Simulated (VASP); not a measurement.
Write the native input for VASP 6.6.1 that does the following.

```
Task                   : single point
Functional             : LDA
Potentials or basis    : VASP PAW LDA potentials, release 64 (Pb_d, I)
Cutoff                 : 500 eV
k mesh                 : 6 × 6 × 4
Occupations            : gaussian, width 0.01 eV
Spin                   : no spin polarisation
Dipole correction      : no
Further INCAR settings : ALGO = Normal; EDIFF = 1e-06; NBANDS = 21
```

The structure of PbI2 lies in POSCAR:

```
PbI2
1.0
    4.5550000000      0.0000000000      0.0000000000
   -2.2775000000      3.9447460000      0.0000000000
    0.0000000000      0.0000000000      6.9770000000
Pb I
1 2
Direct
    0.0000000000      0.0000000000      0.0000000000
    0.3333333333      0.6666666667      0.2650000000
    0.6730042103      0.3460084207      0.7350000000
```

One way to write it, as run:

INCAR

```
ALGO = Normal
EDIFF = 1E-6
ENCUT = 500
GGA_COMPAT = False
ISIF = 2
ISMEAR = 0
LASPH = True
LCHARG = False
LREAL = False
LWAVE = False
NBANDS = 21
NELM = 120
PREC = Accurate
SIGMA = 0.01
```

KPOINTS

```
k-points
0
Gamma
  6 6 4
```

Potentials or basis: VASP PAW LDA potentials, release 64 (Pb_d, I).

The run is started by

```bash
$ cat potpaw_LDA.64/Pb_d/POTCAR potpaw_LDA.64/I/POTCAR > POTCAR
$ mpirun -np 1 vasp_std > vasp.out
```

It gave:

```json
{
  "Pressure": "-1.0 GPa",
  "Largest force": "0.103 eV/Å",
  "Band gap on the k mesh": "2.03 eV"
}
```

Caveat: spin-orbit coupling is left out, which moves the levels of the heavy elements.

Wall time 37 s on 1 thread of Intel(R) Xeon(R) 6975P-C (Granite Rapids) (shared host), peak memory 0.27 GiB.
